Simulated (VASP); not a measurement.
# In2Se3 in VASP: single point with PBE+D3(BJ)

Aim: the single point of In2Se3 with PBE+D3(BJ).

All numbers are computed with VASP 6.6.1; they aren't measurements. Logs are shortened: lines on timing, memory, paths and dates and some standing lists are left out, and cuts for length are marked.

## (1) The cell of the first run

The cell holds a slab with vacuum, 5 atoms: a = 4.044 Å, b = 4.044 Å, c = 27.637 Å, α = 90.00°, β = 90.00°, γ = 120.00°.

## (2) Single point, PBE+D3(BJ)

File INCAR:

```
SYSTEM = In2Se3
PREC = Accurate ; ENCUT = 400
EDIFF = 1E-6 ; ISMEAR = 0
SIGMA = 0.04 ; LREAL = .FALSE.
LASPH = .TRUE. ; NELM = 120
ALGO = Normal ; ISIF = 2
LWAVE = .FALSE. ; LCHARG = .FALSE.
LDIPOL = .TRUE. ; IDIPOL = 3
DIPOL = 0.5 0.5 0.618 ; GGA = PE
IVDW = 12 ; NBANDS = 30
GGA_COMPAT = .FALSE. ; NELMDL = -8
```

File KPOINTS:

```
Automatic mesh
0
G
  9 9 1
  0 0 0
```

File POSCAR:

```
In2Se3
1.0
    4.0442888148      0.0000000000      0.0000000000
   -2.0221444074      3.5024568539      0.0000000000
    0.0000000000      0.0000000000     27.6368396664
Se In
3 2
Direct
    0.3333333333      0.3333333333      0.4909529308
    0.6666666667      0.0000000000      0.6302499859
    0.3333333333      0.3333333333      0.7393421010
    0.6666666667      0.0000000000      0.5385178303
    0.0000000000      0.6666666667      0.6909792258
```

Potentials or basis: VASP PAW PBE potentials, release 64 (Se, In_d).

On the command line:

```bash
$ cat potpaw_PBE.64/Se/POTCAR potpaw_PBE.64/In_d/POTCAR > POTCAR
$ mpirun -np 1 vasp_std > vasp.out
```

OUTCAR:

```text
SYSTEM = In2Se3
   PREC = Accurate
   ENCUT = 400
   EDIFF = 1E-6
   ISMEAR = 0
   LREAL = .FALSE.
   LASPH = .TRUE.
   NELM = 120
   ISIF = 2
   GGA = PE
   IVDW = 12
   NELMDL = -8
 IVDW          = 12

 ion  position               nearest neighbor table
   1  0.333  0.333  0.491-   4 2.68   4 2.68   4 2.68
   2  0.667  0.000  0.630-   4 2.54   5 2.88   5 2.88   5 2.88
   3  0.333  0.333  0.739-   5 2.69   5 2.69   5 2.69
   4  0.667  0.000  0.539-   2 2.54   1 2.68   1 2.68   1 2.68
   5  0.000  0.667  0.691-   3 2.69   3 2.69   3 2.69   2 2.88   2 2.88   2 2.88

  LATTYP: Found a hexagonal cell.
 ALAT       =     4.0442888148
 C/A-ratio  =     6.8335474868

  Lattice vectors:

 A1 = (   4.0442888148,   0.0000000000,   0.0000000000)
 A2 = (  -2.0221444074,   3.5024568539,   0.0000000000)
 A3 = (   0.0000000000,   0.0000000000,  27.6368396664)

Analysis of symmetry for initial positions (statically):
=====================================================================
 Subroutine PRICEL returns:
 Original cell was already a primitive cell.

 Routine SETGRP: Setting up the symmetry group for a
 hexagonal supercell.

 Subroutine GETGRP returns: Found  6 space group operations
 (whereof  1 operations were pure point group operations)
 out of a pool of 24 trial point group operations.

The static configuration has the point symmetry C_1 .
 The point group associated with its full space group is C_3v.

Analysis of symmetry for dynamics (positions and initial velocities):
=====================================================================
 Subroutine PRICEL returns:
 Original cell was already a primitive cell.

 Routine SETGRP: Setting up the symmetry group for a
 hexagonal supercell.

 Subroutine GETGRP returns: Found  6 space group operations
 (whereof  1 operations were pure point group operations)
 out of a pool of 24 trial point group operations.

The dynamic configuration has the point symmetry C_1 .
 The point group associated with its full space group is C_3v.

 Subroutine INISYM returns: Found  6 space group operations
 (whereof  1 operations are pure point group operations),
 and found     1 'primitive' translations

----------------------------------------------------------------------------------------

                                     Primitive cell

  volume of cell :     391.4744

  direct lattice vectors                    reciprocal lattice vectors
     4.044288815  0.000000000  0.000000000     0.247262262  0.142756933  0.000000000
    -2.022144407  3.502456854  0.000000000     0.000000000  0.285513867  0.000000000
     0.000000000  0.000000000 27.636839666     0.000000000  0.000000000  0.036183587

  length of vectors
     4.044288815  4.044288815 27.636839666     0.285513867  0.285513867  0.036183587

  position of ions in fractional coordinates (direct lattice)
     0.333333333  0.333333333  0.490952931
     0.666666667  0.000000000  0.630249986
     0.333333333  0.333333333  0.739342101
     0.666666667  0.000000000  0.538517830
     0.000000000  0.666666667  0.690979226

  ion indices of the primitive-cell ions
   primitive index   ion index
                 1           1
                 2           2
                 3           3
                 4           4
                 5           5

----------------------------------------------------------------------------------------

 KPOINTS: Automatic mesh

Automatic generation of k-mesh.
 Grid dimensions read from file:
 generate k-points for:    9    9    1

 Generating k-lattice:

  Cartesian coordinates                     Fractional coordinates (reciprocal lattice)
     0.027473585  0.015861881  0.000000000     0.111111111  0.000000000  0.000000000
     0.000000000  0.031723763  0.000000000     0.000000000  0.111111111  0.000000000
     0.000000000  0.000000000  0.036183587     0.000000000  0.000000000  1.000000000

  Length of vectors
     0.031723763  0.031723763  0.036183587

  Shift w.r.t. Gamma in fractional coordinates (k-lattice)
     0.000000000  0.000000000  0.000000000

 Subroutine IBZKPT returns following result:
 ===========================================

 Found     12 irreducible k-points:

 Following reciprocal coordinates:
            Coordinates               Weight
  0.000000  0.000000  0.000000      1.000000
  0.111111  0.000000  0.000000      6.000000
  0.222222  0.000000  0.000000      6.000000
  0.333333  0.000000  0.000000      6.000000
  0.444444  0.000000  0.000000      6.000000
  0.111111  0.111111  0.000000      6.000000
  0.222222  0.111111  0.000000     12.000000
  0.333333  0.111111  0.000000     12.000000
  0.444444  0.111111  0.000000      6.000000
  0.222222  0.222222  0.000000      6.000000
  0.333333  0.222222  0.000000     12.000000
  0.333333  0.333333  0.000000      2.000000
   k-points           NKPTS =     12   k-points in BZ     NKDIM =     12   number of bands    NBANDS=     30
   number of dos      NEDOS =    301   number of ions     NIONS =      5
   total plane-waves  NPLWV = 141120
   dimension x,y,z NGX =    28 NGY =   28 NGZ =  180
   dimension x,y,z NGXF=    56 NGYF=   56 NGZF=  360
   ions per type =               3   2
   NGX,Y,Z   is equivalent  to a cutoff of  11.51, 11.51, 10.83 a.u.
   NGXF,Y,Z  is equivalent  to a cutoff of  23.02, 23.02, 21.66 a.u.
 SYSTEM =  In2Se3
   PREC   = accura    normal or accurate (medium, high low for compatibility)
   ISTART =      0    job   : 0-new  1-cont  2-samecut
   ICHARG =      2    charge: 1-file 2-atom 10-const
   ISPIN  =      1    spin polarized calculation?
   LNONCOLLINEAR =      F non collinear calculations
   LSORBIT =      F    spin-orbit coupling
   LASPH  =      T    aspherical Exc in radial PAW
   ENCUT  =  400.0 eV  29.40 Ry    5.42 a.u.   6.60  6.60 45.07*2*pi/ulx,y,z
   NELM   =    120;   NELMIN=  2; NELMDL= -8     # of ELM steps
   EDIFF  = 0.1E-05   stopping-criterion for ELM
   LREAL  =      F    real-space projection
   EDIFFG = 0.1E-04   stopping-criterion for IOM
   NSW    =      0    number of steps for IOM
   IBRION =     -1    ionic relax: 0-MD 1-quasi-New 2-CG
   NFREE  =      0    steps in history (QN), initial steepest desc. (CG)
   ISIF   =      2    stress and relaxation
   ISYM   =      2    0-nonsym 1-usesym 2-fastsym
   POTIM  = 0.5000    time-step for ionic-motion
   TEBEG  =    0.0;   TEEND  =   0.0 temperature during run
   PSTRESS=    0.0 pullay stress
   NELECT =      44.0000    total number of electrons
   NUPDOWN=      -1.0000    fix difference up-down
   EMIN   =  10.00;   EMAX   =-10.00  energy-range for DOS
   EFERMI =   0.00;   METHOD = LEGACY
   ISMEAR =     0;   SIGMA  =   0.04  broadening in eV -4-tet -1-fermi 0-gaus
   EFERMI_NEDOS =   21; number of points for ismear=-14 and -15
   IALGO  =     38    algorithm
   IMIX   =      4    mixing-type and parameters
     AMIX     =   0.40;   BMIX     =  1.00
     AMIX_MAG =   1.60;   BMIX_MAG =  1.00
  volume/ion in A,a.u.               =      78.29       528.36
  Fermi-wavevector in a.u.,A,eV,Ry     =   0.790056  1.492990  8.492603  0.624189
  Thomas-Fermi vector in A             =   1.895321
   LORBIT       =      0    0 simple, 1 ext, 2 COOP (PROOUT), +10 PAW based schemes
   GGA     = PE    functional components
   LHFCALC =     F    Hartree Fock is set to
   AEXX    =    0.0000 exact exchange contribution
   IVDW    =    12    specifies the selected vdW correction
   LEPSILON=     F    determine dielectric tensor
   LRPA    =     F    only Hartree local field effects (RPA)
 non-spin polarized calculation
 Gauss-broadening in eV      SIGMA  =   0.04
  energy-cutoff  :      400.00
  volume of cell :      391.47
 maximum number of plane-waves:      7189
 NGX is ok and might be reduce to    28
   NGX = 13   NGY = 13   NGZ = 91

 dipolmoment           0.000000      0.000000     -0.000008 electrons x Angstroem

 number of electron      44.0000001 magnetization

 dipolmoment           0.000000      0.000000      0.087481 electrons x Angstroem

 Free energy of the ion-electron system (eV)
  ---------------------------------------------------
  ext. energy  EPLUGINS =         0.00000000
  ---------------------------------------------------
  free energy    TOTEN  =       -18.14837168 eV

  energy without entropy =      -18.14837168  energy(sigma->0) =      -18.14837168

 E-fermi :  -2.2625     XC(G=0):  -3.6033

 val. band max:       -2.4630396960   @ k =   0.1111   0.0000   0.0000
 cond. band min:      -1.5590317123   @ k =   0.0000   0.0000   0.0000
 fundamental gap:      0.9040079837
 Fermi energy:        -2.2625429709

 k-point     1 :       0.0000    0.0000    0.0000
  band No.  band energies     occupation
      1     -17.1437      2.00000
      2     -17.0088      2.00000
      3     -17.0088      2.00000
      4     -16.9046      2.00000
      5     -16.9046      2.00000
      6     -16.2498      2.00000
[... 22 lines left out ...]
     29       2.5839      0.00000
     30       3.2568      0.00000

 k-point     2 :       0.1111    0.0000    0.0000
  band No.  band energies     occupation
      1     -17.1447      2.00000
      2     -17.0383      2.00000
      3     -17.0019      2.00000
      4     -16.9132      2.00000
      5     -16.9045      2.00000
      6     -16.2965      2.00000
[... 22 lines left out ...]
     29       2.6674      0.00000
     30       3.2160      0.00000

 k-point     3 :       0.2222    0.0000    0.0000
  band No.  band energies     occupation
      1     -17.1698      2.00000
      2     -17.0828      2.00000
      3     -16.9857      2.00000
      4     -16.9253      2.00000
      5     -16.9026      2.00000
      6     -16.3928      2.00000
[... 22 lines left out ...]
     29       3.2752      0.00000
     30       3.6378      0.00000

 k-point     4 :       0.3333    0.0000    0.0000
  band No.  band energies     occupation
      1     -17.2298      2.00000
      2     -17.0885      2.00000
      3     -16.9710      2.00000
      4     -16.9343      2.00000
      5     -16.8964      2.00000
      6     -16.4868      2.00000
[... 22 lines left out ...]
     29       3.6326      0.00000
     30       4.1935      0.00000

 k-point     5 :       0.4444    0.0000    0.0000
  band No.  band energies     occupation
      1     -17.2701      2.00000
      2     -17.0857      2.00000
      3     -16.9644      2.00000
      4     -16.9392      2.00000
      5     -16.8894      2.00000
      6     -16.5416      2.00000
[... 22 lines left out ...]
     29       3.9189      0.00000
     30       4.3712      0.00000

 k-point     6 :       0.1111    0.1111    0.0000
  band No.  band energies     occupation
      1     -17.1573      2.00000
      2     -17.0749      2.00000
      3     -16.9910      2.00000
      4     -16.9217      2.00000
      5     -16.9041      2.00000
      6     -16.3589      2.00000
[... 22 lines left out ...]
     29       3.1107      0.00000
     30       3.4372      0.00000

 k-point     7 :       0.2222    0.1111    0.0000
  band No.  band energies     occupation
      1     -17.2063      2.00000
      2     -17.0893      2.00000
      3     -16.9777      2.00000
      4     -16.9295      2.00000
      5     -16.9013      2.00000
      6     -16.4424      2.00000
[... 22 lines left out ...]
     29       3.5607      0.00000
     30       3.9240      0.00000

 k-point     8 :       0.3333    0.1111    0.0000
  band No.  band energies     occupation
      1     -17.2562      2.00000
      2     -17.0866      2.00000
      3     -16.9697      2.00000
      4     -16.9346      2.00000
      5     -16.8954      2.00000
      6     -16.5090      2.00000
[... 22 lines left out ...]
     29       4.0585      0.00000
     30       4.3443      0.00000

 k-point     9 :       0.4444    0.1111    0.0000
  band No.  band energies     occupation
      1     -17.2752      2.00000
      2     -17.0846      2.00000
      3     -16.9675      2.00000
      4     -16.9364      2.00000
      5     -16.8921      2.00000
      6     -16.5337      2.00000
[... 22 lines left out ...]
     29       4.1552      0.00000
     30       4.3802      0.00000

 k-point    10 :       0.2222    0.2222    0.0000
  band No.  band energies     occupation
      1     -17.2477      2.00000
      2     -17.0872      2.00000
      3     -16.9743      2.00000
      4     -16.9297      2.00000
      5     -16.9012      2.00000
      6     -16.4775      2.00000
[... 22 lines left out ...]
     29       4.2019      0.00000
     30       4.2403      0.00000

 k-point    11 :       0.3333    0.2222    0.0000
  band No.  band energies     occupation
      1     -17.2731      2.00000
      2     -17.0837      2.00000
      3     -16.9743      2.00000
      4     -16.9275      2.00000
      5     -16.9019      2.00000
      6     -16.4947      2.00000
[... 22 lines left out ...]
     29       4.3798      0.00000
     30       4.6962      0.00000

 k-point    12 :       0.3333    0.3333    0.0000
  band No.  band energies     occupation
      1     -17.2785      2.00000
      2     -17.0821      2.00000
      3     -16.9772      2.00000
      4     -16.9173      2.00000
      5     -16.9119      2.00000
      6     -16.4725      2.00000
[... 22 lines left out ...]
     29       4.8092      0.00000
     30       5.0404      0.00000

------------------------ aborting loop because EDIFF is reached ----------------------------------------

 vacuum level on the upper side and lower side of the slab       (xc-potential included)         0.413        -0.666

 Edisp (eV)   -1.25830

 E8    (eV) :    -0.5880

  FORCE on cell =-STRESS in cart. coord.  units (eV):
  Direction    XX          YY          ZZ          XY          YZ          ZX
  --------------------------------------------------------------------------------------
  -------------------------------------------------------------------------------------
  Total      -0.36011    -0.36011    -0.70664     0.00000     0.00000     0.00000
  in kB      -1.47381    -1.47381    -2.89206     0.00000     0.00000     0.00000
  external pressure =       -1.95 kB  Pullay stress =        0.00 kB

 VOLUME and BASIS-vectors are now :
 -----------------------------------------------------------------------------
  energy-cutoff  :      400.00
  volume of cell :      391.47
      direct lattice vectors                 reciprocal lattice vectors
     4.044288815  0.000000000  0.000000000     0.247262262  0.142756933  0.000000000
    -2.022144407  3.502456854  0.000000000     0.000000000  0.285513867  0.000000000
     0.000000000  0.000000000 27.636839666     0.000000000  0.000000000  0.036183587

 POSITION                                       TOTAL-FORCE (eV/Angst)
 -----------------------------------------------------------------------------------
      0.67405      1.16749     13.56839        -0.000000     -0.000000      0.304693
      2.69619      0.00000     17.41812        -0.000000     -0.000000     -0.061121
      0.67405      1.16749     20.43308        -0.000000     -0.000000     -0.011039
      2.69619      0.00000     14.88293        -0.000000      0.000000     -0.225224
     -1.34810      2.33497     19.09648         0.000000     -0.000000     -0.007310
 -----------------------------------------------------------------------------------
    total drift:                                0.000041      0.000046     -0.000113

  FREE ENERGIE OF THE ION-ELECTRON SYSTEM (eV)
  ---------------------------------------------------
  free  energy   TOTEN  =       -19.4066689870 eV

  energy  without entropy=      -19.4066689870  energy(sigma->0) =      -19.40666899

 vacuum level on the upper side and lower side of the slab         3.714         2.604
```

Run time: 2.7 min. Hardware: 1 thread of Intel Xeon 8481C, shared host; peak memory 0.41 GiB.

Results:

| Property | Result |
| --- | --- |
| Free energy | -19.4067 eV |
| Largest force | 0.305 eV/Å |
| Band gap on the k mesh | 0.90 eV (least direct gap 0.97 eV) |
| Dispersion energy per atom | -0.252 eV |

Forces on the atoms (eV/Å):
```
Se   0.000  0.000  0.305
Se   0.000  0.000 -0.061
Se   0.000  0.000 -0.011
In   0.000  0.000 -0.225
In   0.000  0.000 -0.007
```

Caveat: spin-orbit coupling is left out, which moves the levels of the heavy elements.
